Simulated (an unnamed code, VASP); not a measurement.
## Two plane-wave programs on W4C3

```
W C
1.0
     1.46024    2.52922    0.00000
    -2.92049    0.00000    0.00000
     0.00000    0.00000   29.58286
W C
4 3
Direct
  0.00000 0.00000 0.20282
  0.00000 0.00000 0.29753
  0.00000 0.00000 0.39385
  0.00000 0.00000 0.48957
  0.66667 0.33333 0.24879
  0.66667 0.33333 0.34593
  0.66667 0.33333 0.44281
```

Alike in both runs: task single point; functional PBE; k mesh 15 × 15 × 1; occupations methfessel-paxton of order 1, width 0.1 eV; no spin polarisation.

|  | VASP | unnamed code |
| --- | --- | --- |
| version | VASP 6.6.1 | unnamed code |
| potentials or method | VASP PAW PBE potentials, release 64 (W_sv, C) | scalar-relativistic, plane waves, PAW |
| plane-wave cutoff (eV) | 520 | 420 |
| valence electrons in the cell | 68 | 68 |

|  | VASP | unnamed code | unnamed code less VASP |
| --- | --- | --- | --- |
| gap on the k mesh at the Fermi level (eV) | none | none | - |
| rms of the force components (eV/Å) | 0.156 | 0.163 | +0.0064 |

A gap of «none» marks a metal or a gap that the smearing closes. The unnamed code's warnings: xc potential rough in thin density.

Spin-orbit coupling is off throughout.

Time and hardware:

- unnamed code: 3.8 s of wall time on 4 threads of an AMD EPYC 9R45 (Zen 5), started by `dft run input.yaml --threads 4 --pin off --max-ram 10240MiB --backend cpu --events-out ev --progress --plain --runs-dir out`.

Each run was timed once on a shared host, so it is rough. A time includes anything else that the run computed. The unnamed code was a development build. These times show the scale of the cost.
